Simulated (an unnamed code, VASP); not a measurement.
## HfB5: VASP beside the unnamed code

```
CELL_PARAMETERS angstrom
4.47421 0.00000 0.00000
-2.23710 3.87478 0.00000
0.00000 0.00000 3.64592
ATOMIC_POSITIONS crystal
Hf 0.00000 0.00000 0.00000
B 0.33333 0.66667 0.00000
B 0.66667 0.33333 0.00000
B 0.50000 0.00000 0.50000
B 0.50000 0.50000 0.50000
B 0.00000 0.50000 0.50000
```

Change from the starting cell: species swapped into the HoNi5 type (P6/mmm, No. 191).

Alike in both runs: task relaxation of cell and atoms; functional PBE; k mesh 6 × 6 × 6; occupations gaussian, width 0.1 eV; no spin polarisation.

|  | VASP | unnamed code |
| --- | --- | --- |
| version | VASP 6.6.1 | unnamed code |
| potentials or method | VASP PAW PBE potentials, release 64 (Hf_pv, B), cutoff 600 eV | scalar-relativistic, plane waves, PAW |
| valence electrons in the cell | 25 | 41 |

VASP gave:

```
gap on the k mesh at the Fermi level, each at its own relaxed structure (eV) : none
relaxed volume (Å³/atom)                                                     : 7.94
relaxed cell length with the largest relative difference (Å)                 : 2.942
```

Q: What did the unnamed code give for the same quantities?

A: gap on the k mesh at the Fermi level, each at its own relaxed structure (eV): none; relaxed volume (Å³/atom): 7.95; relaxed cell length with the largest relative difference (Å): 2.945.

A gap of «none» marks a metal or a gap that the smearing closes. VASP's potentials hold 25 valence electrons a cell and the unnamed code's 41, so a difference there can come from the potentials and not from the codes.

Neither program's run includes spin-orbit coupling. Noted on VASP's run: the volume moved by over 15 %.

Run times:

- unnamed code: 19 s of wall time on 1 thread of an Intel Xeon Platinum 8488C (Sapphire Rapids), started by `dft run input.yaml --threads 1 --pin off --max-ram 2560MiB --backend cpu --events-out ev --progress --plain --runs-dir out`.

Each time is that of a single run on a shared host, so it is rough. The unnamed code's time covers its whole relaxation, of 7 steps. The unnamed code was a development build.
